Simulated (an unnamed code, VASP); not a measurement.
## One calculation of CsBr, two programs

```
CELL_PARAMETERS angstrom
0.00000 3.59827 3.59827
3.59827 0.00000 3.59827
3.59827 3.59827 0.00000
ATOMIC_POSITIONS crystal
Cs 0.00000 0.00000 0.00000
Br 0.50000 0.50000 0.50000
```

Alike in both runs: functional PBEsol; k mesh 6 × 6 × 6; occupations gaussian, width 0.02 eV; no spin polarisation.

The unnamed code relaxed the structure, and its values are those at the end. VASP's run is a single point on that final structure, the one shown.

|  | VASP | unnamed code |
| --- | --- | --- |
| version | VASP 6.6.1 | unnamed code |
| potentials or method | VASP PAW PBE potentials, release 64 (Cs_sv, Br), cutoff 500 eV | scalar-relativistic, plane waves, PAW |
| valence electrons in the cell | 16 | 16 |

The unnamed code gave:

* gap on the k mesh at the Fermi level (eV): 4.33
* least direct gap on the mesh (eV): 4.33
* pressure (GPa): 0.0

Task: Which values does VASP return?

Result: gap on the k mesh at the Fermi level (eV): 4.32; least direct gap on the mesh (eV): 4.32; pressure (GPa): 0.0.

VASP's potentials were made for PBE, not for PBEsol.

Neither program's run includes spin-orbit coupling.
